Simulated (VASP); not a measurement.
# V (Im-3m) in VASP: a series of runs, part 2 of 2

VASP 6.6.1.

### 6 Single point, PBE, collinear spin

Input file INCAR:

```
ALGO     = Normal         # electronic algorithm
EDIFF    = 1E-6           # SCF threshold, eV
ENCUT    = 500            # plane-wave cutoff, eV
GGA      = PE             # functional
GGA_COMPAT= F            
ISIF     = 2              # what is computed and relaxed
ISMEAR   = -1             # smearing method
ISPIN    = 2              # spin polarisation
LASPH    = T              # aspherical terms in the spheres
LCHARG   = F              # write CHGCAR
LMAXMIX  = 4              # l up to which the mixer works
LORBIT   = 11             # projections on sites
LREAL    = F              # projectors in reciprocal space
LWAVE    = F              # write WAVECAR
MAGMOM   = 0.15           # initial moments
NBANDS   = 16             # bands
NELM     = 200            # most SCF steps
NUPDOWN  = 0.15           # fixed moment
PREC     = Accurate       # precision mode
SIGMA    = 0.1            # smearing width, eV
```

Input file KPOINTS:

```
k-points
0
Gamma
  12 12 12
```

Input file POSCAR:

```
V
1.0
   -1.5132900000      1.5132900000      1.5132900000
    1.5132900000     -1.5132900000      1.5132900000
    1.5132900000      1.5132900000     -1.5132900000
V
1
Direct
    0.0000000000      0.0000000000      0.0000000000
```

Potentials or basis: VASP PAW PBE potentials, release 64 (V_sv).

Run with:

```console
> cat potpaw_PBE.64/V_sv/POTCAR > POTCAR
> mpirun -np 1 vasp_std > vasp.out
```

OUTCAR:

```text
EDIFF = 1E-6
   ENCUT = 500
   GGA = PE
   ISIF = 2
   ISMEAR = -1
   ISPIN = 2
   LASPH = T
   LORBIT = 11
   LREAL = F
   NELM = 200
   NUPDOWN = 0.15
   PREC = Accurate

 ion  position               nearest neighbor table
   1  0.000  0.000  0.000-

  LATTYP: Found a body centered cubic cell.
 ALAT       =     3.0265800000

  Lattice vectors:

 A1 = (  -1.5132900000,   1.5132900000,   1.5132900000)
 A2 = (   1.5132900000,  -1.5132900000,   1.5132900000)
 A3 = (   1.5132900000,   1.5132900000,  -1.5132900000)

Analysis of symmetry for initial positions (statically):
=====================================================================
 Subroutine PRICEL returns:
 Original cell was already a primitive cell.

 Routine SETGRP: Setting up the symmetry group for a
 body centered cubic supercell.

 Subroutine GETGRP returns: Found 48 space group operations
 (whereof 48 operations were pure point group operations)
 out of a pool of 48 trial point group operations.

The static configuration has the point symmetry O_h .

Analysis of symmetry for dynamics (positions and initial velocities):
=====================================================================
 Subroutine PRICEL returns:
 Original cell was already a primitive cell.

 Routine SETGRP: Setting up the symmetry group for a
 body centered cubic supercell.

 Subroutine GETGRP returns: Found 48 space group operations
 (whereof 48 operations were pure point group operations)
 out of a pool of 48 trial point group operations.

The dynamic configuration has the point symmetry O_h .

Analysis of structural, dynamic, and magnetic symmetry:
=====================================================================
 Subroutine PRICEL returns:
 Original cell was already a primitive cell.

 Routine SETGRP: Setting up the symmetry group for a
 body centered cubic supercell.

 Subroutine GETGRP returns: Found 48 space group operations
 (whereof 48 operations were pure point group operations)
 out of a pool of 48 trial point group operations.

The overall configuration has the point symmetry O_h .

 Subroutine INISYM returns: Found 48 space group operations
 (whereof 48 operations are pure point group operations),
 and found     1 'primitive' translations

----------------------------------------------------------------------------------------

                                     Primitive cell

  volume of cell :      13.8620

  direct lattice vectors                    reciprocal lattice vectors
    -1.513290000  1.513290000  1.513290000     0.000000000  0.330405937  0.330405937
     1.513290000 -1.513290000  1.513290000     0.330405937  0.000000000  0.330405937
     1.513290000  1.513290000 -1.513290000     0.330405937  0.330405937  0.000000000

  length of vectors
     2.621095167  2.621095167  2.621095167     0.467264557  0.467264557  0.467264557

  position of ions in fractional coordinates (direct lattice)
     0.000000000  0.000000000  0.000000000

  ion indices of the primitive-cell ions
   primitive index   ion index
                 1           1

----------------------------------------------------------------------------------------
[... 54 lines left out ...]
   total plane-waves  NPLWV =   8000
   dimension x,y,z NGX =    20 NGY =   20 NGZ =   20
   dimension x,y,z NGXF=    40 NGYF=   40 NGZF=   40
   ions per type =               1
   NGX,Y,Z   is equivalent  to a cutoff of  12.69, 12.69, 12.69 a.u.
   NGXF,Y,Z  is equivalent  to a cutoff of  25.37, 25.37, 25.37 a.u.
 SYSTEM =  unknown system
   PREC   = accura    normal or accurate (medium, high low for compatibility)
   ISTART =      0    job   : 0-new  1-cont  2-samecut
   ICHARG =      2    charge: 1-file 2-atom 10-const
   ISPIN  =      2    spin polarized calculation?
   LNONCOLLINEAR =      F non collinear calculations
   LSORBIT =      F    spin-orbit coupling
   LASPH  =      T    aspherical Exc in radial PAW
   ENCUT  =  500.0 eV  36.75 Ry    6.06 a.u.   4.78  4.78  4.78*2*pi/ulx,y,z
   NELM   =    200;   NELMIN=  2; NELMDL= -5     # of ELM steps
   EDIFF  = 0.1E-05   stopping-criterion for ELM
   LREAL  =      F    real-space projection
   EDIFFG = 0.1E-04   stopping-criterion for IOM
   NSW    =      0    number of steps for IOM
   IBRION =     -1    ionic relax: 0-MD 1-quasi-New 2-CG
   NFREE  =      0    steps in history (QN), initial steepest desc. (CG)
   ISIF   =      2    stress and relaxation
   ISYM   =      2    0-nonsym 1-usesym 2-fastsym
   POTIM  = 0.5000    time-step for ionic-motion
   TEBEG  =    0.0;   TEEND  =   0.0 temperature during run
   PSTRESS=    0.0 pullay stress
   NELECT =      13.0000    total number of electrons
   NUPDOWN=       0.1500    fix difference up-down
   EMIN   =  10.00;   EMAX   =-10.00  energy-range for DOS
   EFERMI =   0.00;   METHOD = LEGACY
   ISMEAR =    -1;   SIGMA  =   0.10  broadening in eV -4-tet -1-fermi 0-gaus
   EFERMI_NEDOS =   21; number of points for ismear=-14 and -15
   IALGO  =     38    algorithm
   IMIX   =      4    mixing-type and parameters
     AMIX     =   0.40;   BMIX     =  1.00
     AMIX_MAG =   1.60;   BMIX_MAG =  1.00
  volume/ion in A,a.u.               =      13.86        93.55
  Fermi-wavevector in a.u.,A,eV,Ry     =   1.602435  3.028163 34.937017  2.567798
  Thomas-Fermi vector in A             =   2.699256
   LORBIT       =     11    0 simple, 1 ext, 2 COOP (PROOUT), +10 PAW based schemes
   GGA     = PE    functional components
   LHFCALC =     F    Hartree Fock is set to
   AEXX    =    0.0000 exact exchange contribution
   IVDW    =     0    specifies the selected vdW correction
   LEPSILON=     F    determine dielectric tensor
   LRPA    =     F    only Hartree local field effects (RPA)
 spin polarized calculation
  energy-cutoff  :      500.00
  volume of cell :       13.86
 maximum number of plane-waves:       370
   NGX =  9   NGY =  9   NGZ =  9

 number of electron      12.9999996 magnetization       0.1500000

 Free energy of the ion-electron system (eV)
  ---------------------------------------------------
  ext. energy  EPLUGINS =         0.00000000
  ---------------------------------------------------
  free energy    TOTEN  =        -9.01175452 eV

  energy without entropy =       -8.94980171  energy(sigma->0) =       -8.98077811

 E-fermi :   9.3605     XC(G=0): -12.7484

 val. band max:        9.3795429055   @ k =  -0.1667   0.2500   0.0833
 cond. band min:       9.3831892811   @ k =   0.1667   0.0833   0.0000
 fundamental gap:      0.0036463756
 Fermi energy:         9.3969073955

 spin component 1

 k-point     1 :       0.0000    0.0000    0.0000
  band No.  band energies     occupation
      1     -54.4429      1.00000
      2     -27.7883      1.00000
      3     -27.7883      1.00000
      4     -27.7883      1.00000
      5       2.7847      1.00000
      6       9.6988      0.04657
[... 435 lines left out ...]
      5       6.6651      1.00000
      6       8.1325      1.00000
[... 8 lines left out ...]
     15      38.0838      0.00000
     16      38.5107      0.00000

 [... further k-points ...]

 spin component 2

 k-point     1 :       0.0000    0.0000    0.0000
  band No.  band energies     occupation
      1     -54.3335      1.00000
      2     -27.6800      1.00000
      3     -27.6800      1.00000
      4     -27.6800      1.00000
      5       2.8797      1.00000
      6       9.8361      0.00852
[... 435 lines left out ...]
      5       6.7714      1.00000
      6       8.2636      0.99998
[... 8 lines left out ...]
     15      38.1863      0.00000
     16      38.6137      0.00000

 [... further k-points ...]

------------------------ aborting loop because EDIFF is reached ----------------------------------------

  FORCE on cell =-STRESS in cart. coord.  units (eV):
  Direction    XX          YY          ZZ          XY          YZ          ZX
  --------------------------------------------------------------------------------------
  -------------------------------------------------------------------------------------
  Total       -0.4075802     -0.4075802     -0.4075802     -0.0000000      0.0000000      0.0000000
  in kB      -47.1082771    -47.1082771    -47.1082771     -0.0000000      0.0000000      0.0000000
  external PRESSURE =     -47.1082771 kB  Pullay stress =       0.0000000 kB

 VOLUME and BASIS-vectors are now :
 -----------------------------------------------------------------------------
  energy-cutoff  :      500.00
  volume of cell :       13.86
      direct lattice vectors                 reciprocal lattice vectors
    -1.513290000  1.513290000  1.513290000     0.000000000  0.330405937  0.330405937
     1.513290000 -1.513290000  1.513290000     0.330405937  0.000000000  0.330405937
     1.513290000  1.513290000 -1.513290000     0.330405937  0.330405937  0.000000000

 POSITION                                       TOTAL-FORCE (eV/Angst)
 -----------------------------------------------------------------------------------
      0.00000      0.00000      0.00000        -0.000000      0.000000      0.000000
 -----------------------------------------------------------------------------------
    total drift:                                0.000000     -0.000000      0.000000

  FREE ENERGIE OF THE ION-ELECTRON SYSTEM (eV)
  ---------------------------------------------------
  free  energy   TOTEN  =        -9.0117545184 eV

  energy  without entropy=       -8.9498017058  energy(sigma->0) =       -8.98077811

 total charge

# of ion       s       p       d       tot
------------------------------------------
    1        2.333   6.212   3.059  11.604

 magnetization (x)

# of ion       s       p       d       tot
------------------------------------------
    1        0.002   0.009   0.112   0.123
```

Run time: 32 s. Hardware: 1 thread of Intel Xeon 8481C, shared host; peak memory 0.14 GiB.

Results:

```
Free energy                                           : -9.0118 eV
Pressure                                              : -4.7 GPa
Net moment                                            : 0.15 μB per cell
Site moments                                          : V +0.12 μB
Valence electrons inside the program's atomic spheres : V 11.60
```

Caveat: the cell stands under tension; the total moment is fixed, so each spin has its own Fermi level and the state may be an excited one.

### 7 The runs side by side

| spin | fixed moment (μB) | pressure (GPa) | moment (μB) |
| --- | --- | --- | --- |
| collinear, ferromagnetic start | 1.2 | 2.5 | 1.20 |
| collinear, ferromagnetic start | 0.3 | -4.4 | 0.30 |
| collinear, ferromagnetic start | 0.9 | -1.0 | 0.90 |
| collinear, ferromagnetic start | 0.6 | -3.4 | 0.60 |
| collinear | 0.15 | -4.7 | 0.15 |

Alike in all rows: task single point; level PBE; potentials or basis VASP PAW PBE potentials, release 64 (V_sv); cell as given; k mesh 12 × 12 × 12; cutoff (eV) 500; smearing fermi-dirac 0.1 eV.

Caveats: the total moment is fixed, so each spin has its own Fermi level and the state may be an excited one; the cell stands under tension (at least some runs).

Absolute energies hang on the potentials; compare differences alone.
